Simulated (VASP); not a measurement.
A run of VASP 6.6.1 is set up as follows.

Contents of INCAR:

```
  ALGO = Normal
  EDIFF = 1E-6
  ENCUT = 520
  GGA = PE
  ISIF = 2
  ISMEAR = 0
  LASPH = T
  LCHARG = F
  LREAL = F
  LWAVE = F
  NBANDS = 36
  NELM = 60
  PREC = Accurate
  SIGMA = 0.1
```

KPOINTS

```
k-points
0
Gamma
  6 6 4
```

POSCAR

```
CoSiGe3
1.0
    5.3338377047      0.0000000000      0.0000000000
   -2.6669188523      4.6192389520      0.0000000000
    0.0000000000      0.0000000000      4.2878624989
Co Si Ge
1 1 3
Direct
    0.0000000000      0.0000000000      0.0000000000
    0.0000000000      0.0000000000      0.5000000000
    0.5000000000      0.0000000000      0.0000000000
    0.0000000000      0.5000000000      0.0000000000
    0.5000000000      0.5000000000      0.0000000000
```

Potentials or basis: VASP PAW PBE potentials, release 64 (Co, Si, Ge_d).

The run is started by

```sh
$ cat potpaw_PBE.64/Co/POTCAR potpaw_PBE.64/Si/POTCAR potpaw_PBE.64/Ge_d/POTCAR > POTCAR
$ mpirun -np 1 vasp_std > vasp.out
```

Problem. What does it give for the band gap on the k mesh?

Solution. Zero (an odd number of electrons rules out a gap without spin polarisation).

Problem. Estimate the pressure.

Solution. 0.1 GPa.

Stress tensor (GPa, compression positive):
```
0.06 0.00 0.00
0.00 0.06 0.00
0.00 0.00 0.16
```

Caveat: the k points lie up to 0.37 Å⁻¹ apart, too coarse for converged energies and pressures of a metal; the run has no spin polarisation. Spin polarisation is off, so any magnetic state and its effect on volume and gap are missing.

Timing: the PBE single point behind this (5 atoms in its input) took 75 s of wall time on one MPI rank of Intel Xeon 8259CL. The host was shared with other jobs.
